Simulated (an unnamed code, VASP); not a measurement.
Two plane-wave programs on NbN

The input INCAR:

```
SYSTEM = NbN
PREC = Accurate
ENCUT = 600
EDIFF = 1E-6
ISMEAR = -1
SIGMA = 0.02
LREAL = .FALSE.
LASPH = .TRUE.
NELM = 200
ALGO = Normal
ISIF = 2
LWAVE = .FALSE.
LCHARG = .FALSE.
ISPIN = 2
MAGMOM = 1 0
LORBIT = 11
LMAXMIX = 4
GGA = PE
NBANDS = 20
GGA_COMPAT = .FALSE.
```

File KPOINTS:

```
Automatic mesh
0
G
  7 7 7
  0 0 0
```

The input POSCAR:

```
NbN
1.0
    0.0000000000      2.1910000000      2.1910000000
    2.1910000000      0.0000000000      2.1910000000
    2.1910000000      2.1910000000      0.0000000000
Nb N
1 1
Direct
    0.5000000000      0.5000000000      0.5000000000
    0.0000000000      0.0000000000      0.0000000000
```

Input for the unnamed code:

```yaml
crystal:
  lattice:
    - [0.0, 2.191, 2.191]
    - [2.191, 0.0, 2.191]
    - [2.191, 2.191, 0.0]
  atoms:
    - { symbol: Nb, position: [0.5, 0.5, 0.5], spin: 1.0 }
    - { symbol: "N", position: [0.0, 0.0, 0.0] }
magnetization:
  spin_polarized: true
hamiltonian:
  xc: pbe
  pseudopotentials: { kind: paw }
basis:
  ecutwfc: 420
kpoints:
  mp_grid: { grid: [7, 7, 7] }
scf:
  occupations: { method: fermi_dirac, width: 0.02 }
  lower_state_search: "off"
output:
  forces: true
  stress: true
```

Alike in both runs: task single point; functional PBE; k mesh 7 × 7 × 7; occupations fermi-dirac, width 0.02 eV; collinear spin.

```csv
,VASP,unnamed code
version,VASP 6.6.1,unnamed code
potentials or method,"VASP PAW PBE potentials, release 64 (Nb_sv, N)","PAW, plane waves, scalar-relativistic"
plane-wave cutoff (eV),600,420
valence electrons in the cell,18,18
```

|  | VASP | unnamed code | unnamed code less VASP |
| --- | --- | --- | --- |
| pressure (GPa) | 7.8 | 8.6 | +0.75 |
| net moment per atom (μB) | 0.03 | 0.03 | +0.001 |
| size of the moment on the site where the two differ most (μB) | 0.04 | 0.03 | -0.013 |

Site moments also hang on the region over which each program counts them. With one functional, cell and mesh, what is left measures potentials, basis and numerics. The unnamed code's warnings: seeded moment not kept.
